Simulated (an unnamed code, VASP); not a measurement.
## Two plane-wave programs on GeSe

The input INCAR:

```
SYSTEM = GeSe
  PREC = Accurate
  ENCUT = 410
  EDIFF = 1E-6
  ISMEAR = -1
  SIGMA = 0.02
  LREAL = .False.
  LASPH = .True.
  NELM = 120
  ALGO = Normal
  ISIF = 2
  LWAVE = .False.
  LCHARG = .False.
  LDIPOL = .True.
  IDIPOL = 3
  DIPOL = 0.5 0.5 0.332
  GGA = PE
  NBANDS = 28
  GGA_COMPAT = .False.
  NELMDL = -8
```

The input KPOINTS:

```
regular mesh
0
Gamma
  6 8 1
  0 0 0
```

The input POSCAR:

```
GeSe
1.0
    4.7269959355      0.0000000000      0.0000000000
    0.0000000000      3.7290138641      0.0000000000
    0.0000000000      0.0000000000     28.5898018004
Ge Se
2 2
Direct
    0.1167748680      0.0000000000      0.3779414339
    0.6167748680      0.5000000000      0.2866312040
    0.4832251320      0.5000000000      0.3724714354
   -0.0167748680      0.0000000000      0.2921012025
```

Input for the unnamed code:

```yaml
crystal:
  lattice:
    - [4.7269959355, 0.0, 0.0]
    - [0.0, 3.7290138641, 0.0]
    - [0.0, 0.0, 28.5898018004]
  atoms:
    - { symbol: Ge, position: [0.116774868, 0.0, 0.3779414339] }
    - { symbol: Se, position: [0.483225132, 0.5, 0.3724714354] }
    - { symbol: Ge, position: [0.616774868, 0.5, 0.286631204] }
    - { symbol: Se, position: [-0.016774868, 0.0, 0.2921012025] }
  periodic: [true, true, false]
kpoints:
  mp_grid: { grid: [6, 8, 1] }
  band_path:
    path:
      - [0.0, 0.0, 0.0]
      - [0.5, 0.0, 0.0]
      - [0.5, 0.5, 0.0]
      - [0.0, 0.5, 0.0]
      - [0.4, 0.0, 0.0]
      - [0.385417, 0.0, 0.0]
      - [0.0, 0.377604, 0.0]
    npoints: 1
hamiltonian:
  xc: pbe
scf:
  occupations: { method: fermi_dirac, width: 0.02 }
  n_extra_bands: 5
output:
  forces: true
  stress: true
  eigenvalues: true
```

Change from the starting cell: uniaxial_y strain -1.0%.

Alike in both runs: task single point; functional PBE; k mesh 6 × 8 × 1; occupations fermi-dirac, width 0.02 eV; no spin polarisation.

```csv
,VASP,unnamed code
version,VASP 6.6.1,unnamed code
potentials or method,"VASP PAW PBE potentials, release 64 (Ge_d, Se)","plane waves, PAW"
plane-wave cutoff (eV),410,420
valence electrons in the cell,40,60
```

The unnamed code gave:

- gap on the k mesh at the Fermi level (eV): 1.53
- rms of the force components (eV/Å): 0.158

Problem. Which values does VASP return?

Solution. gap on the k mesh at the Fermi level (eV): 1.52; rms of the force components (eV/Å): 0.170.

VASP's potentials hold 40 valence electrons a cell and the unnamed code's 60, so a difference there can come from the potentials and not from the codes.

Time and hardware:

|  | unnamed code | VASP |
| --- | --- | --- |
| wall time | 13 s | not given |
| run on | 2 threads | 1 core |
| processor | AMD EPYC 7R13 (Zen 3) | Intel Xeon 8259CL |
| launch command | `dft run input.yaml --threads 2 --pin off --max-ram 29491MiB --backend cpu --events-out ev --progress --plain --runs-dir out` | `mpirun -np 1 vasp_std > vasp.out` |

Each run was timed once on a host shared with other jobs, which can slow it. A run may also have computed things that aren't shown. The unnamed code was a development build.
